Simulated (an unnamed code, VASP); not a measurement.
## TaN: VASP beside the unnamed code

```
Ta N
1.0
     2.18784    2.18784    0.00000
    -2.18784    2.18784    0.00000
     0.00000    0.00000    4.31005
Ta N
2 2
Cartesian
  0.0000 2.1878 0.0000
  0.0000 0.0000 2.1550
  0.0000 0.0000 0.0000
  0.0000 2.1878 2.1550
```

Change from the starting cell: strain along c alone, the other axes held, atoms relaxed: -1.5 %.

Alike in both runs: task single point; functional PBEsol; k mesh 16 × 16 × 12; occupations gaussian, width 0.1 eV; no spin polarisation.

|  | VASP | unnamed code |
| --- | --- | --- |
| version | VASP 6.6.1 | unnamed code |
| potentials or method | VASP PAW PBE potentials, release 64 (Ta_pv, N) | scalar-relativistic, plane waves, PAW |
| plane-wave cutoff (eV) | 520 | 420 |
| valence electrons in the cell | 32 | 36 |

The unnamed code gave:

| Property | Result |
| --- | --- |
| gap on the k mesh at the Fermi level (eV) | none |
| pressure (GPa) | 5.8 |
| traceless stress, the component that is largest in VASP (GPa) | 6.27 |

Problem. Estimate VASP's values.

Solution. gap on the k mesh at the Fermi level (eV): none; pressure (GPa): 6.8; traceless stress, the component that is largest in VASP (GPa): 6.32.

VASP's potentials were made for PBE, not for PBEsol. A gap of «none» marks a metal or a gap that the smearing closes. The functional is the same, so the differences come from potentials, cutoffs and numerics. VASP's potentials hold 32 valence electrons a cell and the unnamed code's 36, so a difference there can come from the potentials and not from the codes.

Neither program's run includes spin-orbit coupling.

Run times:

- unnamed code: 14 s of wall time on 1 thread of an Intel Xeon 6975P-C (Granite Rapids), started by `dft run input.yaml --threads 1 --pin off --max-ram 2560MiB --backend cpu --events-out ev --progress --plain --runs-dir out`.

Each run was timed once on a shared host, so it is rough. A time includes anything else that the run computed. The unnamed code was a development build.
